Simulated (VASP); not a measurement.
# ScAlN2 (P3m1) in VASP: notebook

Aim: see how the results for ScAlN2 move with the level of theory and the settings. Levels: LDA, PBE, PBEsol. Tasks: single point.

Everything below comes from runs of VASP 6.6.1. Logs are shortened: lines on timing, memory, paths and dates and some standing lists are left out, and cuts for length are marked.

### 1 The cell of the first run

Symmetry: P3m1, No. 156, trigonal system. Conventional cell: a = 3.322 Å, b = 3.322 Å, c = 5.167 Å, α = 90.00°, β = 90.00°, γ = 120.00°. Within 2.5 Å of Al (site symmetry 3m) lie 4 N at 1.88 to 1.98 Å. Within 2.7 Å of Sc (site symmetry 3m) lie 4 N at 2.02 to 2.16 Å. N (site symmetry 3m) has 1 Al at 1.88 Å and 3 Sc at 2.02 Å within 2.5 Å. Within 2.6 Å of N (site symmetry 3m) lie 3 Al at 1.98 Å and 1 Sc at 2.16 Å.

### 2 Single point, LDA

Contents of INCAR:

```
SYSTEM = ScAlN2
PREC = Accurate
ENCUT = 600
EDIFF = 1E-6
ISMEAR = 0
SIGMA = 0.01
LREAL = .FALSE.
LASPH = .TRUE.
NELM = 120
ALGO = Normal
ISIF = 2
LWAVE = .FALSE.
LCHARG = .FALSE.
NBANDS = 20
GGA_COMPAT = .FALSE.
```

Contents of KPOINTS:

```
Automatic mesh
0
G
  3 3 2
  0 0 0
```

Contents of POSCAR:

```
ScAlN2
1.0
    3.3222976074      0.0000000000      0.0000000000
   -1.6611488037      2.8771941269      0.0000000000
    0.0000000000      0.0000000000      5.1666431235
Al Sc N
1 1 2
Direct
    0.3333333333      0.6666666667     -0.0010057897
    0.6666666667      0.3333333333      0.4856997081
    0.3333333333      0.6666666667      0.3620601101
    0.6666666667      0.3333333333      0.9032459716
```

Potentials or basis: VASP PAW LDA potentials, release 64 (Al, Sc_sv, N).

On the command line:

```sh
$ cat potpaw_LDA.64/Al/POTCAR potpaw_LDA.64/Sc_sv/POTCAR potpaw_LDA.64/N/POTCAR > POTCAR
$ mpirun -np 1 vasp_std > vasp.out
```

OUTCAR:

```text
SYSTEM = ScAlN2
   PREC = Accurate
   ENCUT = 600
   EDIFF = 1E-6
   ISMEAR = 0
   LREAL = .FALSE.
   LASPH = .TRUE.
   NELM = 120
   ISIF = 2

 ion  position               nearest neighbor table
   1  0.333  0.667  0.999-   3 1.88   4 1.98   4 1.98   4 1.98   2 3.16   2 3.16   2 3.16   2 3.27
                             2 3.27   2 3.27
   2  0.667  0.333  0.486-   3 2.02   3 2.02   3 2.02   4 2.16   1 3.16   1 3.16   1 3.16   1 3.27
                             1 3.27   1 3.27
   3  0.333  0.667  0.362-   1 1.88   2 2.02   2 2.02   2 2.02
   4  0.667  0.333  0.903-   1 1.98   1 1.98   1 1.98   2 2.16

  LATTYP: Found a hexagonal cell.
 ALAT       =     3.3222976074
 C/A-ratio  =     1.5551415719

  Lattice vectors:

 A1 = (   3.3222976074,   0.0000000000,   0.0000000000)
 A2 = (  -1.6611488037,   2.8771941269,   0.0000000000)
 A3 = (   0.0000000000,   0.0000000000,   5.1666431235)

Analysis of symmetry for initial positions (statically):
=====================================================================
 Subroutine PRICEL returns:
 Original cell was already a primitive cell.

 Routine SETGRP: Setting up the symmetry group for a
 hexagonal supercell.

 Subroutine GETGRP returns: Found  6 space group operations
 (whereof  6 operations were pure point group operations)
 out of a pool of 24 trial point group operations.

The static configuration has the point symmetry C_3v.

Analysis of symmetry for dynamics (positions and initial velocities):
=====================================================================
 Subroutine PRICEL returns:
 Original cell was already a primitive cell.

 Routine SETGRP: Setting up the symmetry group for a
 hexagonal supercell.

 Subroutine GETGRP returns: Found  6 space group operations
 (whereof  6 operations were pure point group operations)
 out of a pool of 24 trial point group operations.

The dynamic configuration has the point symmetry C_3v.

 Subroutine INISYM returns: Found  6 space group operations
 (whereof  6 operations are pure point group operations),
 and found     1 'primitive' translations

----------------------------------------------------------------------------------------

                                     Primitive cell

  volume of cell :      49.3874

  direct lattice vectors                    reciprocal lattice vectors
[... 69 lines left out ...]
   LASPH  =      T    aspherical Exc in radial PAW
   ENCUT  =  600.0 eV  44.10 Ry    6.64 a.u.   6.64  6.64 10.32*2*pi/ulx,y,z
   NELM   =    120;   NELMIN=  2; NELMDL= -5     # of ELM steps
   EDIFF  = 0.1E-05   stopping-criterion for ELM
   LREAL  =      F    real-space projection
   EDIFFG = 0.1E-04   stopping-criterion for IOM
   NSW    =      0    number of steps for IOM
   IBRION =     -1    ionic relax: 0-MD 1-quasi-New 2-CG
   NFREE  =      0    steps in history (QN), initial steepest desc. (CG)
   ISIF   =      2    stress and relaxation
   ISYM   =      2    0-nonsym 1-usesym 2-fastsym
   POTIM  = 0.5000    time-step for ionic-motion
   TEBEG  =    0.0;   TEEND  =   0.0 temperature during run
   PSTRESS=    0.0 pullay stress
   NELECT =      24.0000    total number of electrons
   NUPDOWN=      -1.0000    fix difference up-down
   EMIN   =  10.00;   EMAX   =-10.00  energy-range for DOS
   EFERMI =   0.00;   METHOD = LEGACY
   ISMEAR =     0;   SIGMA  =   0.01  broadening in eV -4-tet -1-fermi 0-gaus
   EFERMI_NEDOS =   21; number of points for ismear=-14 and -15
   IALGO  =     38    algorithm
   IMIX   =      4    mixing-type and parameters
     AMIX     =   0.40;   BMIX     =  1.00
     AMIX_MAG =   1.60;   BMIX_MAG =  1.00
  volume/ion in A,a.u.               =      12.35        83.32
  Fermi-wavevector in a.u.,A,eV,Ry     =   1.287083  2.432234 22.539172  1.656582
  Thomas-Fermi vector in A             =   2.419119
   LORBIT       =      0    0 simple, 1 ext, 2 COOP (PROOUT), +10 PAW based schemes
   GGA     = CA    functional components
   LHFCALC =     F    Hartree Fock is set to
   AEXX    =    0.0000 exact exchange contribution
   IVDW    =     0    specifies the selected vdW correction
   LEPSILON=     F    determine dielectric tensor
   LRPA    =     F    only Hartree local field effects (RPA)
 non-spin polarized calculation
 Gauss-broadening in eV      SIGMA  =   0.01
  energy-cutoff  :      600.00
  volume of cell :       49.39
 maximum number of plane-waves:      1701
 NGX is ok and might be reduce to    28
   NGX = 13   NGY = 13   NGZ = 21

 number of electron      24.0000000 magnetization

 Free energy of the ion-electron system (eV)
  ---------------------------------------------------
  ext. energy  EPLUGINS =         0.00000000
  ---------------------------------------------------
  free energy    TOTEN  =       -35.28129931 eV

  energy without entropy =      -35.28129931  energy(sigma->0) =      -35.28129931

 E-fermi :   4.1094     XC(G=0): -11.0684

 val. band max:        3.9490672477   @ k =   0.3333   0.3333   0.5000
 cond. band min:       6.9950193445   @ k =   0.3333   0.3333   0.5000
 fundamental gap:      3.0459520968
 Fermi energy:         4.1094384712

 k-point     1 :       0.0000    0.0000    0.0000
  band No.  band energies     occupation
      1     -42.2875      2.00000
      2     -21.4173      2.00000
      3     -21.2072      2.00000
      4     -21.2072      2.00000
      5      -9.5452      2.00000
      6      -7.6449      2.00000
[... 127 lines left out ...]
     19      12.4916      0.00000
     20      14.6507      0.00000

------------------------ aborting loop because EDIFF is reached ----------------------------------------

  FORCE on cell =-STRESS in cart. coord.  units (eV):
  Direction    XX          YY          ZZ          XY          YZ          ZX
  --------------------------------------------------------------------------------------
  -------------------------------------------------------------------------------------
  Total       -1.2638434     -1.2638434     -1.5801446      0.0000000      0.0000000      0.0000000
  in kB      -41.0003606    -41.0003606    -51.2614929      0.0000000      0.0000000      0.0000000
  external PRESSURE =     -44.4207380 kB  Pullay stress =       0.0000000 kB

 VOLUME and BASIS-vectors are now :
 -----------------------------------------------------------------------------
  energy-cutoff  :      600.00
  volume of cell :       49.39
      direct lattice vectors                 reciprocal lattice vectors
     3.322297607  0.000000000  0.000000000     0.300996515  0.173780419  0.000000000
    -1.661148804  2.877194127  0.000000000     0.000000000  0.347560837  0.000000000
     0.000000000  0.000000000  5.166643124     0.000000000  0.000000000  0.193549269

 POSITION                                       TOTAL-FORCE (eV/Angst)
 -----------------------------------------------------------------------------------
     -0.00000      1.91813      5.16145        -0.000000      0.000000     -0.141737
      1.66115      0.95906      2.50944        -0.000000      0.000000     -0.001766
     -0.00000      1.91813      1.87064         0.000000     -0.000000      0.179505
      1.66115      0.95906      4.66675        -0.000000      0.000000     -0.036001
 -----------------------------------------------------------------------------------
    total drift:                               -0.000000      0.000000     -0.000725

  FREE ENERGIE OF THE ION-ELECTRON SYSTEM (eV)
  ---------------------------------------------------
  free  energy   TOTEN  =       -35.2812993115 eV

  energy  without entropy=      -35.2812993115  energy(sigma->0) =      -35.28129931
```

Run time: 6.8 s. Hardware: 1 thread of AMD EPYC 7R13 (Zen 3), shared host; peak memory 0.13 GiB.

Results:

| Quantity | Value |
| --- | --- |
| Free energy | -35.2813 eV |
| Pressure | -4.4 GPa |
| Largest force | 0.180 eV/Å |
| Band gap on the k mesh | 3.05 eV |

Forces on the atoms (eV/Å):
```
Al   0.000  0.000 -0.142
Sc   0.000  0.000 -0.002
N    0.000  0.000  0.180
N    0.000  0.000 -0.036
```

Stress tensor (GPa, compression positive):
```
-4.10  0.00  0.00
 0.00 -4.10  0.00
 0.00  0.00 -5.13
```

Caveat: the k points lie up to 0.73 Å⁻¹ apart; an odd mesh through Γ misses points on the zone boundary, where band edges can lie.

### 3 Single point, PBE

Contents of INCAR:

```
SYSTEM = ScAlN2
  ALGO = Normal
  EDIFF = 1E-6
  ENCUT = 600
  GGA = PE
  GGA_COMPAT = .FALSE.
  ISIF = 2
  ISMEAR = 0
  LASPH = .TRUE.
  LCHARG = .FALSE.
  LREAL = .FALSE.
  LWAVE = .FALSE.
  NBANDS = 20
  NELM = 120
  PREC = Accurate
  SIGMA = 0.01
```

Contents of KPOINTS:

```
k-points
0
G
  6 6 2
  0 0 0
```

POSCAR is that of step 2.

Potentials or basis: VASP PAW PBE potentials, release 64 (Al, Sc_sv, N).

On the command line:

```sh
$ cat potpaw_PBE.64/Al/POTCAR potpaw_PBE.64/Sc_sv/POTCAR potpaw_PBE.64/N/POTCAR > POTCAR
$ mpirun -np 1 vasp_std > vasp.out
```

OUTCAR:

```text
SYSTEM = ScAlN2
   EDIFF = 1E-6
   ENCUT = 600
   GGA = PE
   ISIF = 2
   ISMEAR = 0
   LASPH = .TRUE.
   LREAL = .FALSE.
   NELM = 120
   PREC = Accurate

 ion  position               nearest neighbor table
   1  0.333  0.667  0.999-   3 1.88   4 1.98   4 1.98   4 1.98   2 3.16   2 3.16   2 3.16   2 3.27
                             2 3.27   2 3.27
   2  0.667  0.333  0.486-   3 2.02   3 2.02   3 2.02   4 2.16   1 3.16   1 3.16   1 3.16   1 3.27
                             1 3.27   1 3.27
   3  0.333  0.667  0.362-   1 1.88   2 2.02   2 2.02   2 2.02
   4  0.667  0.333  0.903-   1 1.98   1 1.98   1 1.98   2 2.16

  LATTYP: Found a hexagonal cell.
 ALAT       =     3.3222976074
 C/A-ratio  =     1.5551415719

  Lattice vectors:

 A1 = (   3.3222976074,   0.0000000000,   0.0000000000)
 A2 = (  -1.6611488037,   2.8771941269,   0.0000000000)
 A3 = (   0.0000000000,   0.0000000000,   5.1666431235)

Analysis of symmetry for initial positions (statically):
=====================================================================
 Subroutine PRICEL returns:
 Original cell was already a primitive cell.

 Routine SETGRP: Setting up the symmetry group for a
 hexagonal supercell.

 Subroutine GETGRP returns: Found  6 space group operations
 (whereof  6 operations were pure point group operations)
 out of a pool of 24 trial point group operations.

The static configuration has the point symmetry C_3v.

Analysis of symmetry for dynamics (positions and initial velocities):
=====================================================================
 Subroutine PRICEL returns:
 Original cell was already a primitive cell.

 Routine SETGRP: Setting up the symmetry group for a
 hexagonal supercell.

 Subroutine GETGRP returns: Found  6 space group operations
 (whereof  6 operations were pure point group operations)
[... 111 lines left out ...]
   EFERMI_NEDOS =   21; number of points for ismear=-14 and -15
   IALGO  =     38    algorithm
   IMIX   =      4    mixing-type and parameters
     AMIX     =   0.40;   BMIX     =  1.00
     AMIX_MAG =   1.60;   BMIX_MAG =  1.00
  volume/ion in A,a.u.               =      12.35        83.32
  Fermi-wavevector in a.u.,A,eV,Ry     =   1.287083  2.432234 22.539172  1.656582
  Thomas-Fermi vector in A             =   2.419119
   LORBIT       =      0    0 simple, 1 ext, 2 COOP (PROOUT), +10 PAW based schemes
   GGA     = PE    functional components
   LHFCALC =     F    Hartree Fock is set to
   AEXX    =    0.0000 exact exchange contribution
   IVDW    =     0    specifies the selected vdW correction
   LEPSILON=     F    determine dielectric tensor
   LRPA    =     F    only Hartree local field effects (RPA)
 non-spin polarized calculation
 Gauss-broadening in eV      SIGMA  =   0.01
  energy-cutoff  :      600.00
  volume of cell :       49.39
 maximum number of plane-waves:      1701
 NGX is ok and might be reduce to    28
   NGX = 13   NGY = 13   NGZ = 21

 number of electron      24.0000000 magnetization

 Free energy of the ion-electron system (eV)
  ---------------------------------------------------
  ext. energy  EPLUGINS =         0.00000000
  ---------------------------------------------------
  free energy    TOTEN  =       -32.35752985 eV

  energy without entropy =      -32.35752985  energy(sigma->0) =      -32.35752985

 E-fermi :   4.3223     XC(G=0): -10.6880

 val. band max:        4.1933486976   @ k =   0.3333   0.3333   0.5000
 cond. band min:       7.3844799401   @ k =   0.3333   0.3333   0.5000
 fundamental gap:      3.1911312425
 Fermi energy:         4.3222517940

 k-point     1 :       0.0000    0.0000    0.0000
  band No.  band energies     occupation
      1     -42.6203      2.00000
      2     -21.4024      2.00000
      3     -21.1942      2.00000
      4     -21.1942      2.00000
      5      -9.4986      2.00000
      6      -7.6658      2.00000
[... 311 lines left out ...]
     19      12.8266      0.00000
     20      15.0393      0.00000

------------------------ aborting loop because EDIFF is reached ----------------------------------------

  FORCE on cell =-STRESS in cart. coord.  units (eV):
  Direction    XX          YY          ZZ          XY          YZ          ZX
  --------------------------------------------------------------------------------------
  -------------------------------------------------------------------------------------
  Total        0.9118997      0.9118997      1.1223666      0.0000000      0.0000000      0.0000000
  in kB       29.5829494     29.5829494     36.4107108      0.0000000      0.0000000      0.0000000
  external PRESSURE =      31.8588698 kB  Pullay stress =       0.0000000 kB

 VOLUME and BASIS-vectors are now :
 -----------------------------------------------------------------------------
  energy-cutoff  :      600.00
  volume of cell :       49.39
      direct lattice vectors                 reciprocal lattice vectors
     3.322297607  0.000000000  0.000000000     0.300996515  0.173780419  0.000000000
    -1.661148804  2.877194127  0.000000000     0.000000000  0.347560837  0.000000000
     0.000000000  0.000000000  5.166643124     0.000000000  0.000000000  0.193549269

 POSITION                                       TOTAL-FORCE (eV/Angst)
 -----------------------------------------------------------------------------------
     -0.00000      1.91813      5.16145        -0.000000      0.000000     -0.136267
      1.66115      0.95906      2.50944         0.000000      0.000000      0.145700
     -0.00000      1.91813      1.87064         0.000000     -0.000000      0.003573
      1.66115      0.95906      4.66675        -0.000000      0.000000     -0.013005
 -----------------------------------------------------------------------------------
    total drift:                               -0.000000      0.000000     -0.000537

  FREE ENERGIE OF THE ION-ELECTRON SYSTEM (eV)
  ---------------------------------------------------
  free  energy   TOTEN  =       -32.3575298508 eV

  energy  without entropy=      -32.3575298508  energy(sigma->0) =      -32.35752985
```

stdout:

```text
POSCAR found type information on POSCAR AlScN
 POSCAR found :  3 types and       4 ions
 scaLAPACK will be used
 LDA part: xc-table for (Slater+PW92), standard interpolation
 POSCAR, INCAR and KPOINTS ok, starting setup
 FFT: planning ... GRIDC
 FFT: planning ... GRID_SOFT
 FFT: planning ... GRID
 WAVECAR not read
 entering main loop
```

Wall time 15 s (1 thread of AMD EPYC 7R13 (Zen 3), shared host); peak memory 0.15 GiB.

What came out:

```yaml
Free_energy: -32.3575 eV
Pressure: 3.2 GPa
Largest_force: 0.146 eV/Å
Band_gap_on_the_k_mesh: 3.19 eV
```

Forces on the atoms (eV/Å):
```
Al   0.000  0.000 -0.136
Sc   0.000  0.000  0.146
N    0.000  0.000  0.004
N    0.000  0.000 -0.013
```

Caveat: the k points lie up to 0.61 Å⁻¹ apart.

(Part 1 of 2 ends here.)
